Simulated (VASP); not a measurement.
Runs of VASP 6.6.1 on NaH. The structure is that of space group Fm-3m (No. 225), or close to it. The cells are those of the table. 

```csv
task,level,spin,cell,k mesh,smearing,gap on the mesh (eV),pressure (GPa)
single point,revPBE,off,"a = 3.381 Å, angles 60.0°, 2 atoms",8 × 8 × 8,gaussian 0.02 eV,3.99,(b)
relaxation of cell and atoms,PBE,off,"relaxed from a = 3.415 Å, angles 60.0°, 2 atoms",8 × 8 × 8,gaussian 0.01 eV,3.76,0.0
single point,PBE,off,"a = 3.417 Å, angles 60.0°, 2 atoms",8 × 8 × 8,gaussian 0.01 eV,3.76,-0.1
single point,PBE,"non-collinear, zero start, SOC","a = 3.415 Å, angles 60.0°, 2 atoms",8 × 8 × 8,gaussian 0.02 eV,-,-0.1
single point,PBE,off,"a = 3.482 Å, angles 60.0°, 2 atoms",8 × 8 × 8,gaussian 0.02 eV,(a),-1.3
single point,PBE,off,"a = 3.310 Å, angles 60.0°, 2 atoms","8 × 8 × 8, shifted",gaussian 0.02 eV,4.09,2.6
```

Alike in all rows: potentials or basis VASP PAW PBE potentials, release 64 (Na_pv, H); cutoff (eV) 500.

Q: Fill in the values left out.

A: (a) 3.67; (b) 2.0.

Caveats: the PAW data sets were made with another functional, which shifts forces and pressure a little (at least some runs); a shifted mesh leaves out Γ, where band edges can lie (at least some runs).

A k mesh can miss the band edges.

Wall time of the runs with 2 atoms in the input: revPBE single point, 7.4 s; PBE single point (3 runs), 7.6 s to 2.2 min each; PBE cell relaxation, 11 s; PBE single point with spin-orbit coupling, 28 s. They ran on one MPI rank of AMD EPYC 7R13 (Zen 3). Each time covers all that its run computed. The hosts were shared with other jobs, which can slow a run.
